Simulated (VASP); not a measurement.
# C in VASP: notebook

The runs below take C through single point, with PBE.

Everything below comes from runs of VASP 6.6.1. Logs are shortened: lines on timing, memory, paths and dates and some standing lists are left out, and cuts for length are marked.

### 1 The cell of the first run

The cell holds a slab with vacuum, 4 atoms: a = 2.465 Å, b = 2.465 Å, c = 26.787 Å, α = 90.00°, β = 90.00°, γ = 60.00°.

### 2 Single point, PBE

Input file INCAR:

```
SYSTEM = C
ALGO = Normal ; DIPOL = 0.5 0.5 0.500
EDIFF = 1E-6 ; ENCUT = 520
GGA = PE ; GGA_COMPAT = .FALSE.
IDIPOL = 3 ; ISIF = 2
ISMEAR = 0 ; LASPH = .TRUE.
LCHARG = .FALSE. ; LDIPOL = .TRUE.
LREAL = .FALSE. ; LWAVE = .FALSE.
NBANDS = 16 ; NELM = 120
NELMDL = -8 ; PREC = Accurate
SIGMA = 0.05
```

Input file KPOINTS:

```
k-points
0
G
  15 15 1
  0 0 0
```

Input file POSCAR:

```
C
1.0
    2.4653353950      0.0000000000      0.0000000000
    1.2326676980      2.1350430810      0.0000000000
    0.0000000000      0.0000000000     26.7872073960
C
4
Direct
    0.0000000000      0.0000000000      0.4366562619
    0.6666666667      0.6666666667      0.4366755793
    0.6666666667      0.6666666667      0.5633193328
    0.3333333333      0.3333333333      0.5633437381
```

Potentials or basis: VASP PAW PBE potentials, release 64 (C).

The run is started by

```console
$ cat potpaw_PBE.64/C/POTCAR > POTCAR
$ mpirun -np 1 vasp_std > vasp.out
```

OUTCAR:

```text
SYSTEM = C
   EDIFF = 1E-6
   ENCUT = 520
   GGA = PE
   ISIF = 2
   ISMEAR = 0
   LASPH = .TRUE.
   LREAL = .FALSE.
   NELM = 120
   NELMDL = -8
   PREC = Accurate

 ion  position               nearest neighbor table
   1  0.000  0.000  0.437-   2 1.42   2 1.42   2 1.42
   2  0.667  0.667  0.437-   1 1.42   1 1.42   1 1.42
   3  0.667  0.667  0.563-   4 1.42   4 1.42   4 1.42
   4  0.333  0.333  0.563-   3 1.42   3 1.42   3 1.42

  LATTYP: Found a hexagonal cell.
 ALAT       =     2.4653353953
 C/A-ratio  =    10.8655428575

  Lattice vectors:

 A1 = (  -1.2326676980,  -2.1350430810,   0.0000000000)
 A2 = (   2.4653353950,   0.0000000000,   0.0000000000)
 A3 = (   0.0000000000,   0.0000000000,  26.7872073960)

Analysis of symmetry for initial positions (statically):
=====================================================================
 Subroutine PRICEL returns:
 Original cell was already a primitive cell.

 Routine SETGRP: Setting up the symmetry group for a
 hexagonal supercell.

 Subroutine GETGRP returns: Found 12 space group operations
 (whereof  6 operations were pure point group operations)
 out of a pool of 24 trial point group operations.

The static configuration has the point symmetry C_3v.
 The point group associated with its full space group is D_3d.

Analysis of symmetry for dynamics (positions and initial velocities):
=====================================================================
 Subroutine PRICEL returns:
 Original cell was already a primitive cell.

 Routine SETGRP: Setting up the symmetry group for a
 hexagonal supercell.

 Subroutine GETGRP returns: Found 12 space group operations
 (whereof  6 operations were pure point group operations)
 out of a pool of 24 trial point group operations.

The dynamic configuration has the point symmetry C_3v.
 The point group associated with its full space group is D_3d.

 Subroutine INISYM returns: Found 12 space group operations
 (whereof  6 operations are pure point group operations),
 and found     1 'primitive' translations

----------------------------------------------------------------------------------------

                                     Primitive cell

  volume of cell :     140.9971

  direct lattice vectors                    reciprocal lattice vectors
     2.465335395  0.000000000  0.000000000     0.405624323 -0.234187312  0.000000000
     1.232667698  2.135043081  0.000000000     0.000000000  0.468374624  0.000000000
     0.000000000  0.000000000 26.787207396     0.000000000  0.000000000  0.037331252
[... 97 lines left out ...]
   TEBEG  =    0.0;   TEEND  =   0.0 temperature during run
   PSTRESS=    0.0 pullay stress
   NELECT =      16.0000    total number of electrons
   NUPDOWN=      -1.0000    fix difference up-down
   EMIN   =  10.00;   EMAX   =-10.00  energy-range for DOS
   EFERMI =   0.00;   METHOD = LEGACY
   ISMEAR =     0;   SIGMA  =   0.05  broadening in eV -4-tet -1-fermi 0-gaus
   EFERMI_NEDOS =   21; number of points for ismear=-14 and -15
   IALGO  =     38    algorithm
   IMIX   =      4    mixing-type and parameters
     AMIX     =   0.40;   BMIX     =  1.00
     AMIX_MAG =   1.60;   BMIX_MAG =  1.00
  volume/ion in A,a.u.               =      35.25       237.87
  Fermi-wavevector in a.u.,A,eV,Ry     =   0.792583  1.497765  8.547016  0.628188
  Thomas-Fermi vector in A             =   1.898350
   LORBIT       =      0    0 simple, 1 ext, 2 COOP (PROOUT), +10 PAW based schemes
   GGA     = PE    functional components
   LHFCALC =     F    Hartree Fock is set to
   AEXX    =    0.0000 exact exchange contribution
   IVDW    =     0    specifies the selected vdW correction
   LEPSILON=     F    determine dielectric tensor
   LRPA    =     F    only Hartree local field effects (RPA)
 non-spin polarized calculation
 Gauss-broadening in eV      SIGMA  =   0.05
  energy-cutoff  :      520.00
  volume of cell :      141.00
 maximum number of plane-waves:      3848
   NGX =  9   NGY =  9   NGZ = 99

 number of electron      15.9999996 magnetization

 dipolmoment           0.000000      0.000000      0.000532 electrons x Angstroem

 Free energy of the ion-electron system (eV)
  ---------------------------------------------------
  ext. energy  EPLUGINS =         0.00000000
  ---------------------------------------------------
  free energy    TOTEN  =       -36.87645872 eV

  energy without entropy =      -36.87596134  energy(sigma->0) =      -36.87621003

 E-fermi :  -2.0289     XC(G=0):  -2.9321

 val. band max:       -2.0334027882   @ k =  -0.3333   0.3333   0.0000
 cond. band min:      -2.0243177366   @ k =  -0.3333   0.3333   0.0000
 fundamental gap:      0.0090850517
 Fermi energy:        -2.0288602625

 k-point     1 :       0.0000    0.0000    0.0000
  band No.  band energies     occupation
      1     -21.6122      2.00000
      2     -21.4741      2.00000
      3     -10.0888      2.00000
      4      -9.1688      2.00000
      5      -5.0622      2.00000
      6      -5.0622      2.00000
[... 433 lines left out ...]
      3     -14.7160      2.00000
      4     -14.6837      2.00000
      5     -10.8847      2.00000
      6     -10.8371      2.00000
[... 8 lines left out ...]
     15       9.8994      0.00000
     16      10.0363      0.00000

 [... further k-points ...]

------------------------ aborting loop because EDIFF is reached ----------------------------------------

 vacuum level on the upper side and lower side of the slab       (xc-potential included)        -0.000        -0.018

  FORCE on cell =-STRESS in cart. coord.  units (eV):
  Direction    XX          YY          ZZ          XY          YZ          ZX
  --------------------------------------------------------------------------------------
  -------------------------------------------------------------------------------------
  Total        0.2526225      0.2526225      0.3101821      0.0000000      0.0000000     -0.0000000
  in kB        2.8705994      2.8705994      3.5246596      0.0000000      0.0000000     -0.0000000
  external PRESSURE =       3.0886195 kB  Pullay stress =       0.0000000 kB

 VOLUME and BASIS-vectors are now :
 -----------------------------------------------------------------------------
  energy-cutoff  :      520.00
  volume of cell :      141.00
      direct lattice vectors                 reciprocal lattice vectors
     2.465335395  0.000000000  0.000000000     0.405624323 -0.234187312  0.000000000
     1.232667698  2.135043081  0.000000000     0.000000000  0.468374624  0.000000000
     0.000000000  0.000000000 26.787207396     0.000000000  0.000000000  0.037331252

 POSITION                                       TOTAL-FORCE (eV/Angst)
 -----------------------------------------------------------------------------------
      0.00000      0.00000     11.69680        -0.000000      0.000000     -0.048604
      2.46534      1.42336     11.69732        -0.000000      0.000000     -0.049010
      2.46534      1.42336     15.08975         0.000000     -0.000000      0.049010
      1.23267      0.71168     15.09041         0.000000     -0.000000      0.048604
 -----------------------------------------------------------------------------------
    total drift:                               -0.000000     -0.000000      0.121596

  FREE ENERGIE OF THE ION-ELECTRON SYSTEM (eV)
  ---------------------------------------------------
  free  energy   TOTEN  =       -36.8764587244 eV

  energy  without entropy=      -36.8759613448  energy(sigma->0) =      -36.87621003

 vacuum level on the upper side and lower side of the slab         2.179         2.163
```

It took 2.4 min on 1 thread of Intel Xeon (Emerald Rapids), shared host; peak memory 0.25 GiB.

Results:

| Quantity | Value |
| --- | --- |
| Free energy | -36.8765 eV |
| Largest force | 0.049 eV/Å |

Forces in eV/Å, atoms in the order of the input:
```
C    0.000  0.000 -0.049
C    0.000  0.000 -0.049
C    0.000  0.000  0.049
C    0.000  0.000  0.049
```

### 3 Single point, PBE

This run uses another cell than the first one.

Input file INCAR:

```
PREC = Accurate
ENCUT = 520
EDIFF = 1E-6
ISMEAR = 0
SIGMA = 0.05
LREAL = F
LASPH = T
NELM = 120
ALGO = Normal
ISIF = 2
LWAVE = F
LCHARG = F
LDIPOL = T
IDIPOL = 3
DIPOL = 0.5 0.5 0.500
GGA = PE
NBANDS = 16
GGA_COMPAT = F
NELMDL = -8
```

Input file KPOINTS:

```
Automatic mesh
0
Gamma
  15 15 1
```

Input file POSCAR:

```
C
1.0
    2.4899887490      0.0000000000      0.0000000000
    1.2449943750      2.1563935120      0.0000000000
    0.0000000000      0.0000000000     26.7872073990
C
4
Direct
    0.0000000000      0.0000000000      0.4366562619
    0.6666666667      0.6666666667      0.4366781233
    0.6666666667      0.6666666667      0.5633218767
    0.3333333333      0.3333333333      0.5633437381
```

Potentials or basis: VASP PAW PBE potentials, release 64 (C).

The run is started by

```console
$ cat potpaw_PBE.64/C/POTCAR > POTCAR
$ mpirun -np 1 vasp_std > vasp.out
```

OUTCAR:

```text
PREC = Accurate
   ENCUT = 520
   EDIFF = 1E-6
   ISMEAR = 0
   LREAL = F
   LASPH = T
   NELM = 120
   ISIF = 2
   GGA = PE
   NELMDL = -8

 ion  position               nearest neighbor table
   1  0.000  0.000  0.437-   2 1.44   2 1.44   2 1.44
   2  0.667  0.667  0.437-   1 1.44   1 1.44   1 1.44
   3  0.667  0.667  0.563-   4 1.44   4 1.44   4 1.44
   4  0.333  0.333  0.563-   3 1.44   3 1.44   3 1.44

  LATTYP: Found a hexagonal cell.
 ALAT       =     2.4899887494
 C/A-ratio  =    10.7579632257

  Lattice vectors:

 A1 = (  -1.2449943750,  -2.1563935120,   0.0000000000)
 A2 = (   2.4899887490,   0.0000000000,   0.0000000000)
 A3 = (   0.0000000000,   0.0000000000,  26.7872073990)

Analysis of symmetry for initial positions (statically):
=====================================================================
 Subroutine PRICEL returns:
 Original cell was already a primitive cell.

 Routine SETGRP: Setting up the symmetry group for a
 hexagonal supercell.

 Subroutine GETGRP returns: Found 12 space group operations
 (whereof  6 operations were pure point group operations)
 out of a pool of 24 trial point group operations.

The static configuration has the point symmetry C_3v.
 The point group associated with its full space group is D_3d.

Analysis of symmetry for dynamics (positions and initial velocities):
=====================================================================
 Subroutine PRICEL returns:
 Original cell was already a primitive cell.

 Routine SETGRP: Setting up the symmetry group for a
 hexagonal supercell.

 Subroutine GETGRP returns: Found 12 space group operations
 (whereof  6 operations were pure point group operations)
 out of a pool of 24 trial point group operations.

The dynamic configuration has the point symmetry C_3v.
 The point group associated with its full space group is D_3d.

 Subroutine INISYM returns: Found 12 space group operations
[... 127 lines left out ...]
   LHFCALC =     F    Hartree Fock is set to
   AEXX    =    0.0000 exact exchange contribution
   IVDW    =     0    specifies the selected vdW correction
   LEPSILON=     F    determine dielectric tensor
   LRPA    =     F    only Hartree local field effects (RPA)
 non-spin polarized calculation
 Gauss-broadening in eV      SIGMA  =   0.05
  energy-cutoff  :      520.00
  volume of cell :      143.83
 maximum number of plane-waves:      3909
   NGX =  9   NGY =  9   NGZ = 99

 dipolmoment           0.000000      0.000000     -0.000000 electrons x Angstroem

 number of electron      16.0000000 magnetization

 dipolmoment           0.000000      0.000000      0.000000 electrons x Angstroem

 Free energy of the ion-electron system (eV)
  ---------------------------------------------------
  ext. energy  EPLUGINS =         0.00000000
  ---------------------------------------------------
  free energy    TOTEN  =       -36.85535754 eV

  energy without entropy =      -36.85485603  energy(sigma->0) =      -36.85510678

 E-fermi :  -2.1373     XC(G=0):  -2.9169

 val. band max:       -2.1373490006   @ k =  -0.3333   0.3333   0.0000
 cond. band min:      -2.1373483855   @ k =  -0.3333   0.3333   0.0000
 fundamental gap:      0.0000006151
 Fermi energy:        -2.1373486929

 k-point     1 :       0.0000    0.0000    0.0000
  band No.  band energies     occupation
      1     -21.4830      2.00000
      2     -21.3431      2.00000
      3     -10.0023      2.00000
      4      -9.0729      2.00000
      5      -5.1789      2.00000
      6      -5.1789      2.00000
[... 433 lines left out ...]
      3     -14.6651      2.00000
      4     -14.6341      2.00000
      5     -10.8631      2.00000
      6     -10.8155      2.00000
[... 8 lines left out ...]
     15       9.6971      0.00000
     16       9.8389      0.00000

 [... further k-points ...]

------------------------ aborting loop because EDIFF is reached ----------------------------------------

 vacuum level on the upper side and lower side of the slab       (xc-potential included)        -0.009        -0.009

  FORCE on cell =-STRESS in cart. coord.  units (eV):
  Direction    XX          YY          ZZ          XY          YZ          ZX
  --------------------------------------------------------------------------------------
  -------------------------------------------------------------------------------------
  Total       -2.4112893     -2.4112893      0.3182341     -0.0000000      0.0000000      0.0000000
  in kB      -26.8600653    -26.8600653      3.5449043     -0.0000000      0.0000000      0.0000000
  external PRESSURE =     -16.7250754 kB  Pullay stress =       0.0000000 kB

 VOLUME and BASIS-vectors are now :
 -----------------------------------------------------------------------------
  energy-cutoff  :      520.00
  volume of cell :      143.83
      direct lattice vectors                 reciprocal lattice vectors
     2.489988749  0.000000000  0.000000000     0.401608240 -0.231868626  0.000000000
     1.244994375  2.156393512  0.000000000     0.000000000  0.463737251  0.000000000
     0.000000000  0.000000000 26.787207399     0.000000000  0.000000000  0.037331252

 POSITION                                       TOTAL-FORCE (eV/Angst)
 -----------------------------------------------------------------------------------
      0.00000      0.00000     11.69680         0.000000      0.000000     -0.050025
      2.48999      1.43760     11.69739        -0.000000     -0.000000     -0.049500
      2.48999      1.43760     15.08982         0.000000      0.000000      0.049500
      1.24499      0.71880     15.09041        -0.000000     -0.000000      0.050025
 -----------------------------------------------------------------------------------
    total drift:                               -0.000001     -0.000001      0.000003

  FREE ENERGIE OF THE ION-ELECTRON SYSTEM (eV)
  ---------------------------------------------------
  free  energy   TOTEN  =       -36.8553575351 eV

  energy  without entropy=      -36.8548560333  energy(sigma->0) =      -36.85510678

 vacuum level on the upper side and lower side of the slab         2.162         2.162
```

OSZICAR:

```text
N       E                     dE             d eps       ncg     rms          rms(c)
DAV:   1     0.114392792810E+03    0.11439E+03   -0.60408E+03   864   0.760E+02
DAV:   2    -0.261754134861E+02   -0.14057E+03   -0.12191E+03  1352   0.176E+02
DAV:   3    -0.388326537739E+02   -0.12657E+02   -0.12537E+02  1112   0.611E+01
DAV:   4    -0.390873104585E+02   -0.25466E+00   -0.25387E+00  1184   0.111E+01
[... 14 lines left out ...]
DAV:  19    -0.368553213452E+02   -0.63317E-04   -0.31715E-06  1064   0.612E-03    0.253E-03
DAV:  20    -0.368553415993E+02   -0.20254E-04   -0.52348E-07   912   0.355E-03    0.174E-03
DAV:  21    -0.368553527098E+02   -0.11111E-04   -0.23530E-07   792   0.183E-03    0.106E-03
DAV:  22    -0.368553567549E+02   -0.40451E-05   -0.56461E-08   760   0.101E-03    0.203E-04
DAV:  23    -0.368553575351E+02   -0.78027E-06   -0.57391E-09   824   0.378E-04
   1 F= -.36855358E+02 E0= -.36855107E+02  d E =-.501502E-03
```

Run time: 1.9 min. Hardware: 1 thread of Intel Xeon (Emerald Rapids), shared host; peak memory 0.27 GiB.

What came out:

```yaml
Free_energy: -36.8554 eV
Largest_force: 0.050 eV/Å
Band_gap_on_the_k_mesh: zero (filled and empty bands touch)
```

Forces on the atoms (eV/Å):
```
C    0.000  0.000 -0.050
C    0.000  0.000 -0.050
C    0.000  0.000  0.050
C    0.000  0.000  0.050
```

### 4 Single point, PBE

INCAR is that of step 3.

Input file KPOINTS:

```
regular mesh
0
Gamma
  15 15 1
```

Input file POSCAR:

```
C
1.0
    2.4653353950      0.0000000000      0.0000000000
    1.2326676980      2.1350430810      0.0000000000
    0.0000000000      0.0000000000     26.7872073960
C
4
Direct
    0.0000000000      0.0000000000      0.4366562619
    0.6666666667      0.6666666667      0.4366755793
    0.6666666667      0.6666666667      0.5633193328
    0.3333333333      0.3333333333      0.5633437381
```

Potentials or basis: VASP PAW PBE potentials, release 64 (C).

The run is started by

```console
$ cat potpaw_PBE.64/C/POTCAR > POTCAR
$ mpirun -np 1 vasp_std > vasp.out
```

OUTCAR:

```text
PREC = Accurate
   ENCUT = 520
   EDIFF = 1E-6
   ISMEAR = 0
   LREAL = F
   LASPH = T
   NELM = 120
   ISIF = 2
   GGA = PE
   NELMDL = -8

 ion  position               nearest neighbor table
   1  0.000  0.000  0.437-   2 1.42   2 1.42   2 1.42
   2  0.667  0.667  0.437-   1 1.42   1 1.42   1 1.42
   3  0.667  0.667  0.563-   4 1.42   4 1.42   4 1.42
   4  0.333  0.333  0.563-   3 1.42   3 1.42   3 1.42

  LATTYP: Found a hexagonal cell.
 ALAT       =     2.4653353953
 C/A-ratio  =    10.8655428575

[... 659 lines left out ...]
  --------------------------------------------------------------------------------------
  -------------------------------------------------------------------------------------
  Total        0.2526225      0.2526225      0.3101821      0.0000000      0.0000000     -0.0000000
  in kB        2.8705994      2.8705994      3.5246596      0.0000000      0.0000000     -0.0000000
  external PRESSURE =       3.0886195 kB  Pullay stress =       0.0000000 kB

 VOLUME and BASIS-vectors are now :
 -----------------------------------------------------------------------------
  energy-cutoff  :      520.00
  volume of cell :      141.00
      direct lattice vectors                 reciprocal lattice vectors
     2.465335395  0.000000000  0.000000000     0.405624323 -0.234187312  0.000000000
     1.232667698  2.135043081  0.000000000     0.000000000  0.468374624  0.000000000
     0.000000000  0.000000000 26.787207396     0.000000000  0.000000000  0.037331252

 POSITION                                       TOTAL-FORCE (eV/Angst)
 -----------------------------------------------------------------------------------
      0.00000      0.00000     11.69680        -0.000000      0.000000     -0.048604
      2.46534      1.42336     11.69732        -0.000000      0.000000     -0.049010
      2.46534      1.42336     15.08975         0.000000     -0.000000      0.049010
      1.23267      0.71168     15.09041         0.000000     -0.000000      0.048604
 -----------------------------------------------------------------------------------
    total drift:                               -0.000000     -0.000000      0.121596

  FREE ENERGIE OF THE ION-ELECTRON SYSTEM (eV)
  ---------------------------------------------------
  free  energy   TOTEN  =       -36.8764587244 eV

  energy  without entropy=      -36.8759613448  energy(sigma->0) =      -36.87621003

 vacuum level on the upper side and lower side of the slab         2.179         2.163
```

stdout:

```text
POSCAR found type information on POSCAR C
 POSCAR found :  1 types and       4 ions
 scaLAPACK will be used
 LDA part: xc-table for (Slater+PW92), standard interpolation
 POSCAR, INCAR and KPOINTS ok, starting setup
 FFT: planning ... GRIDC
 FFT: planning ... GRID_SOFT
 FFT: planning ... GRID
 WAVECAR not read
 entering main loop
```

Wall time 88 s (1 thread of Intel Xeon (Emerald Rapids), shared host); peak memory 0.25 GiB.

What came out:

- Free energy: -36.8765 eV
- Largest force: 0.049 eV/Å

Forces on the atoms (eV/Å):
```
C    0.000  0.000 -0.049
C    0.000  0.000 -0.049
C    0.000  0.000  0.049
C    0.000  0.000  0.049
```
